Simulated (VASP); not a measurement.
Here is a VASP 6.6.1 calculation.

The input INCAR:

```
SYSTEM = TiAl2
PREC     = Accurate       ! precision mode
ENCUT    = 520            ! plane-wave cutoff, eV
EDIFF    = 1E-6           ! SCF threshold, eV
ISMEAR   = 0              ! smearing method
SIGMA    = 0.15           ! smearing width, eV
LREAL    = .False.        ! projectors in reciprocal space
LASPH    = .True.         ! aspherical terms in the spheres
NELM     = 100            ! most SCF steps
ALGO     = Fast           ! electronic algorithm
ISIF     = 2              ! what is computed and relaxed
LWAVE    = .False.        ! write WAVECAR
LCHARG   = .True.         ! write CHGCAR
GGA      = PS             ! functional
LELF     = .True.         ! ELF
LVHAR    = .True.       
NBANDS   = 27             ! bands
```

The input KPOINTS:

```
regular mesh
0
Gamma
  14 14 12
  0 0 0
```

Contents of POSCAR:

```
TiAl2
1.0
    1.8528172424     -5.7249628382      0.0000000000
    1.8528172424      5.7249628382      0.0000000000
    0.0000000000      0.0000000000      4.1710462271
Ti Al
2 4
Direct
    0.6562199823      0.3437800177      0.0000000000
    0.3437800177      0.6562199823      0.0000000000
    0.0000000000      0.0000000000      0.0000000000
    0.8270962381      0.1729037619      0.5000000000
    0.1729037619      0.8270962381      0.5000000000
    0.5000000000      0.5000000000      0.5000000000
```

Potentials or basis: VASP PAW PBE potentials, release 64 (Ti_sv, Al).

The run is started by

```sh
$ cat potpaw_PBE.64/Ti_sv/POTCAR potpaw_PBE.64/Al/POTCAR > POTCAR
$ mpirun -np 1 vasp_std > vasp.out
```

**Question.** Predict the band gap on the k mesh.

**Answer.** Zero (bands 18 and 19 overlap by 1.08 eV).

**Question.** Estimate the largest force.

**Answer.** 0.518 eV/Å.

Stress tensor (GPa, compression positive):
```
13.05  0.00  0.00
 0.00 13.99  0.00
 0.00  0.00 -3.06
```

Caveat: the cell differs from its parent crystal (strain -0.050 along x and y, +0.050 along z); the stress differs along the axes, from -3 to 14 GPa; the PAW data sets were made with another functional, which shifts forces and pressure a little.

Run time: the PBEsol single point behind this (6 atoms in its input) took 27 min on one MPI rank of Intel Xeon 6975P-C (Granite Rapids). The host was shared with other jobs.
